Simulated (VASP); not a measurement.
# Cu (P6_3/mmc) in VASP: vibrations by perturbation theory with PBEsol

Aim: the vibrations by perturbation theory of Cu with PBEsol.

All numbers are computed with VASP 6.6.1; they aren't measurements. Logs are shortened: lines on timing, memory, paths and dates and some standing lists are left out, and cuts for length are marked.

### Step 1. The cell of the first run

It takes space group P6_3/mmc (No. 194, hexagonal). The conventional cell has a = 2.534 Å, b = 2.534 Å, c = 4.113 Å, α = 90.00°, β = 90.00°, γ = 120.00°. Cu (site symmetry -6m2) has 12 Cu at 2.52 to 2.53 Å within 3.3 Å.

This isn't the form of Cu at room conditions, which is fcc.

### Step 2. Vibrations by perturbation theory, PBEsol

INCAR

```
SYSTEM = Cu
  PREC = Accurate
  ENCUT = 520
  EDIFF = 1E-8
  ISMEAR = 0
  SIGMA = 0.1
  LREAL = .False.
  LASPH = .True.
  NELM = 80
  ALGO = Normal
  ISIF = 2
  LWAVE = .False.
  LCHARG = .True.
  GGA = PS
  NBANDS = 18
  IBRION = 8
  NSW = 1
```

KPOINTS

```
regular mesh
0
Gamma
  14 14 8
  0 0 0
```

POSCAR

```
Cu
1.0
    2.5340970000      0.0000000000      0.0000000000
   -1.2670480000      2.1945920000      0.0000000000
    0.0000000000      0.0000000000      4.1125710000
Cu
2
Direct
    0.3333333333      0.6666666667      0.2500000000
    0.6666666667      0.3333333333      0.7500000000
```

Potentials or basis: VASP PAW PBE potentials, release 64 (Cu).

On the command line:

```console
> cat potpaw_PBE.64/Cu/POTCAR > POTCAR
> mpirun -np 1 vasp_std > vasp.out
```

OUTCAR:

```text
SYSTEM = Cu
   PREC = Accurate
   ENCUT = 520
   EDIFF = 1E-8
   ISMEAR = 0
   LREAL = .False.
   LASPH = .True.
   NELM = 80
   ISIF = 2
   GGA = PS
   IBRION = 8
   NSW = 1

 ion  position               nearest neighbor table
   1  0.333  0.667  0.250-   2 2.52   2 2.52   2 2.52   2 2.52   2 2.52   2 2.52
   2  0.667  0.333  0.750-   1 2.52   1 2.52   1 2.52   1 2.52   1 2.52   1 2.52

  LATTYP: Found a hexagonal cell.
 ALAT       =     2.5340970000
 C/A-ratio  =     1.6228940723

  Lattice vectors:

 A1 = (   2.5340970000,   0.0000000000,   0.0000000000)
 A2 = (  -1.2670480000,   2.1945920000,   0.0000000000)
 A3 = (   0.0000000000,   0.0000000000,   4.1125710000)

Analysis of symmetry for initial positions (statically):
=====================================================================
 Subroutine PRICEL returns:
 Original cell was already a primitive cell.

 Routine SETGRP: Setting up the symmetry group for a
 hexagonal supercell.

 Subroutine GETGRP returns: Found 24 space group operations
 (whereof 12 operations were pure point group operations)
 out of a pool of 24 trial point group operations.

The static configuration has the point symmetry D_3d.
 The point group associated with its full space group is D_6h.

Analysis of symmetry for dynamics (positions and initial velocities):
=====================================================================
 Subroutine PRICEL returns:
 Original cell was already a primitive cell.

 Routine SETGRP: Setting up the symmetry group for a
 hexagonal supercell.

 Subroutine GETGRP returns: Found 24 space group operations
 (whereof 12 operations were pure point group operations)
 out of a pool of 24 trial point group operations.

The dynamic configuration has the point symmetry D_3d.
 The point group associated with its full space group is D_6h.

 Subroutine INISYM returns: Found 24 space group operations
 (whereof 12 operations are pure point group operations),
[... 677 lines left out ...]
     0.000000000  0.000000000  4.112571000     0.000000000  0.000000000  0.243156896

 POSITION                                       TOTAL-FORCE (eV/Angst)
 -----------------------------------------------------------------------------------
      0.00000      1.46306      1.02814        -0.000000     -0.000000      0.000000
      1.26705      0.73153      3.08443         0.000000      0.000000      0.000000
 -----------------------------------------------------------------------------------
    total drift:                                0.000000     -0.000000      0.000000

  FREE ENERGIE OF THE ION-ELECTRON SYSTEM (eV)
  ---------------------------------------------------
  free  energy   TOTEN  =        -8.5917202060 eV

  energy  without entropy=       -8.5862448261  energy(sigma->0) =       -8.58898252

[... ionic steps 2 to 3 ...]

--------------------------------------- Ionic step        4  -------------------------------------------

------------------------ aborting loop because EDIFF is reached ----------------------------------------

[... ionic steps 5 to 5 ...]

--------------------------------------- Ionic step        6  -------------------------------------------

 Free energy of the ion-electron system (eV)
  ---------------------------------------------------
  ---------------------------------------------------
  free energy    TOTEN  =        -0.25090491 eV

  energy without entropy =       -0.25090491

------------------------ aborting loop because EDIFF is reached ----------------------------------------

 INTERNAL STRAIN TENSOR  FOR ION    1  DIRECTION 3   (eV/Angst):
 -----------------------------------------------------------------------------
     0.00084  0.00000  0.00000
     0.00000  0.00084  0.00000
    -0.00000  0.00000  0.00952

 INTERNAL STRAIN TENSOR FOR ION    2 for displacements in x,y,z  (eV/Angst):
          X           Y           Z          XY          YZ          ZX
  --------------------------------------------------------------------------------
  x     0.00000    -0.00000     0.00000     1.75141     0.00000     0.00000
  y     1.75141    -1.75141    -0.00000    -0.00000     0.00000     0.00000
  z    -0.00000     0.00000    -0.00000    -0.00000     0.00000    -0.00000

 SECOND DERIVATIVES (NOT SYMMETRIZED)
 ------------------------------------
               1X          1Y          1Z          2X          2Y          2Z
  1X    -1.277652   -0.000000    0.000000    1.277652    0.000000    0.000000
  1Y    -0.000000   -1.277652    0.000000    0.000000    1.277652    0.000000
  1Z     0.000000    0.000000   -7.866710    0.000000    0.000000    7.866710
  2X     1.277652    0.000000    0.000000   -1.277652   -0.000000    0.000000
  2Y     0.000000    1.277652    0.000000   -0.000000   -1.277652    0.000000
  2Z     0.000000    0.000000    7.866710    0.000000    0.000000   -7.866710

 Eigenvectors and eigenvalues of the dynamical matrix
 ----------------------------------------------------

   1 f  =    7.778900 THz    48.876268 2PiTHz  259.476164 cm-1    32.170930 meV
             X         Y         Z           dx          dy          dz
      0.000000  1.463061  1.028143     0.000000    0.000000    0.707107
      1.267049  0.731531  3.084428     0.000000    0.000000   -0.707107
[... 11 lines left out ...]
   4 f  =    0.000000 THz     0.000001 2PiTHz    0.000004 cm-1     0.000000 meV
             X         Y         Z           dx          dy          dz
      0.000000  1.463061  1.028143     0.000024    0.001144    0.707106
      1.267049  0.731531  3.084428     0.000024    0.001144    0.707106

   5 f/i=    0.000000 THz     0.000000 2PiTHz    0.000001 cm-1     0.000000 meV
             X         Y         Z           dx          dy          dz
      0.000000  1.463061  1.028143    -0.380090   -0.596264    0.000978
      1.267049  0.731531  3.084428    -0.380090   -0.596264    0.000978

   6 f/i=    0.000000 THz     0.000000 2PiTHz    0.000001 cm-1     0.000000 meV
             X         Y         Z           dx          dy          dz
      0.000000  1.463061  1.028143     0.596265   -0.380089    0.000595
      1.267049  0.731531  3.084428     0.596265   -0.380089    0.000595

--------------------------------------------------------------------------------------------------------

 ELASTIC MODULI CONTR FROM IONIC RELAXATION (kBar)
 Direction    XX          YY          ZZ          XY          YZ          ZX
 --------------------------------------------------------------------------------
 XX        -168.1836    168.1835      0.0000     -0.0000      0.0000     -0.0000
 YY         168.1835   -168.1835     -0.0000     -0.0000     -0.0000      0.0000
 ZZ           0.0000     -0.0000     -0.0000     -0.0000      0.0000     -0.0000
 XY          -0.0000     -0.0000     -0.0000   -168.1835     -0.0000      0.0000
 YZ           0.0000     -0.0000      0.0000     -0.0000     -0.0000      0.0000
 ZX          -0.0000      0.0000     -0.0000      0.0000      0.0000     -0.0000
 --------------------------------------------------------------------------------
```

stdout:

```text
POSCAR found type information on POSCAR Cu
 POSCAR found :  1 types and       2 ions
 scaLAPACK will be used
 -----------------------------------------------------------------------------
|                                                                             |
|                                                                             |
|     You enforced a specific xc type in the INCAR file but a different       |
|     I HOPE YOU KNOW WHAT YOU ARE DOING!                                     |
|                                                                             |
 -----------------------------------------------------------------------------

 LDA part: xc-table for (Slater+PW92), standard interpolation
 POSCAR, INCAR and KPOINTS ok, starting setup
 FFT: planning ... GRIDC
 FFT: planning ... GRID_SOFT
 FFT: planning ... GRID
 WAVECAR not read
 entering main loop
 Linear response reoptimize wavefunctions to high precision
 Linear response DOF=           2
 Linear response progress:
 first order change of Fermi-energy   0.76479E-05
 force on displaced ion       1 direction 1 :  -1.278   0.000   0.000
 Linear response progress:
 first order change of Fermi-energy   0.28632E-03
 force on displaced ion       1 direction 3 :  -0.000   0.000  -7.867
 Linear response finished
```

Run time: 5.4 min. Hardware: 1 thread of Intel Xeon Platinum 8259CL at 2.50GHz (Skylake/Cascade Lake), shared host; peak memory 0.47 GiB.

Results:

```yaml
Highest_phonon_frequency_at_Γ: 259 cm⁻¹
```

Phonon frequencies in cm⁻¹ (negative: imaginary):
| q point | frequencies |
| --- | --- |
| (0.000, 0.000, 0.000) | 0 0 0 105 105 259 |
